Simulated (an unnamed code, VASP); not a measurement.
**Sn in VASP and in the unnamed code**

```
CELL_PARAMETERS angstrom
2.75754 0.00000 0.00000
-1.37877 2.38810 0.00000
0.00000 0.00000 4.39142
ATOMIC_POSITIONS crystal
Sn 0.33333 0.66667 0.25000
Sn 0.66667 0.33333 0.75000
```

Alike in both runs: task relaxation of cell and atoms; functional PBEsol; k mesh 9 × 9 × 4; occupations gaussian, width 0.1 eV; no spin polarisation.

```csv
,VASP,unnamed code
version,VASP 6.6.1,unnamed code
potentials or method,"VASP PAW PBE potentials, release 64 (Sn_d), cutoff 600 eV","scalar-relativistic, plane waves, PAW"
valence electrons in the cell,28,28
```

```csv
,VASP,unnamed code,unnamed code less VASP
"gap on the k mesh at the Fermi level, each at its own relaxed structure (eV)",none,none,-
relaxed volume (Å³/atom),26.14,26.19,+0.053
relaxed cell length with the largest relative difference (Å),3.341,3.345,+0.0037
```

VASP's potentials were made for PBE, not for PBEsol. A gap of «none» marks a metal or a gap that the smearing closes.

Noted on VASP's run: the volume moved by over 15 %.

Time and hardware:

- unnamed code: 19 s of wall time on 1 thread of an Intel Xeon at 2.7 GHz, started by `dft run input.yaml --threads 1 --pin off --max-ram 2560MiB --backend cpu --events-out ev --progress --plain --runs-dir out`.

Each time is that of a single run on a host shared with other jobs, which can slow it. The unnamed code's time covers its whole relaxation, of 11 steps. The unnamed code was a development build.
